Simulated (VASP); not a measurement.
Set up this calculation in VASP 6.6.1, as the native input.

```yaml
Task: single point
Functional: r2SCAN
Dispersion: rVV10
Potentials_or_basis: VASP PAW PBE potentials, release 64 (Zr_sv, Pb_d, I)
Cutoff: 520 eV
k_mesh: 6 × 6 × 4
Occupations: fermi-dirac, width 0.03 eV
Spin: no spin polarisation
Dipole_correction: no
Further_INCAR_settings: ALGO = Normal; EDIFF = 1e-07; NBANDS = 44
```

The system is ZrPbI6.

```
Zr Pb I
1.0
     5.15310    0.00000    0.00000
     0.00000    5.15310    0.00000
     0.00000    0.00000   10.17785
Zr Pb I
1 1 6
Direct
  0.00000 0.00000 0.00000
  0.00000 0.00000 0.50000
  0.50000 0.50000 0.00000
  0.50000 0.50000 0.50000
  0.50000 0.00000 0.21151
  0.50000 0.00000 0.78849
  0.00000 0.50000 0.21151
  0.00000 0.50000 0.78849
```

One way to write it, as run:

POSCAR

```
ZrPbI6
1.0
    5.1530960717      0.0000000000      0.0000000000
    0.0000000000      5.1530960717      0.0000000000
    0.0000000000      0.0000000000     10.1778518141
Zr Pb I
1 1 6
Direct
    0.0000000000      0.0000000000      0.0000000000
    0.0000000000      0.0000000000      0.5000000000
    0.5000000000      0.5000000000      0.0000000000
    0.5000000000      0.5000000000      0.5000000000
    0.5000000000      0.0000000000      0.2115067916
    0.5000000000      0.0000000000      0.7884932084
    0.0000000000      0.5000000000      0.2115067916
    0.0000000000      0.5000000000      0.7884932084
```

INCAR.step1

```
SYSTEM = ZrPbI6
PREC = Accurate ; ENCUT = 520
ISMEAR = -1 ; SIGMA = 0.03
LREAL = .FALSE. ; LASPH = .TRUE.
NELM = 60 ; NBANDS = 44
GGA = PE ; ALGO = Normal
EDIFF = 1E-4 ; LWAVE = .TRUE.
LCHARG = .FALSE.
```

INCAR.step2

```
SYSTEM = ZrPbI6
PREC = Accurate ; ENCUT = 520
EDIFF = 1E-7 ; ISMEAR = -1
SIGMA = 0.03 ; LREAL = .FALSE.
LASPH = .TRUE. ; NELM = 60
ALGO = Normal ; ISIF = 2
LWAVE = .FALSE. ; LCHARG = .FALSE.
METAGGA = R2SCAN ; LMIXTAU = .TRUE.
LUSE_VDW = .TRUE. ; IVDW_NL = 2
BPARAM = 11.95 ; CPARAM = 0.0093
NBANDS = 44 ; ISTART = 1
```

KPOINTS

```
regular mesh
0
G
  6 6 4
  0 0 0
```

Potentials or basis: VASP PAW PBE potentials, release 64 (Zr_sv, Pb_d, I).

Launch:

```sh
$ cat potpaw_PBE.64/Zr_sv/POTCAR potpaw_PBE.64/Pb_d/POTCAR potpaw_PBE.64/I/POTCAR > POTCAR
$ cp INCAR.step1 INCAR
$ mpirun -np 1 vasp_std > vasp.out
$ cp INCAR.step2 INCAR
$ mpirun -np 1 vasp_std > vasp.out
```

Results of the run:

```yaml
Pressure: 0.2 GPa
Largest_force: 0.038 eV/Å
Band_gap_on_the_k_mesh: zero (bands 34 and 35 overlap by 0.35 eV)
```

Caveat: the PAW data sets were made with another functional, which shifts forces and pressure a little; spin-orbit coupling is left out, which moves the levels of the heavy elements.

Run time: 31 min on 1 thread of Intel Xeon 8259CL, with other jobs on the host, peak memory 1.1 GiB.
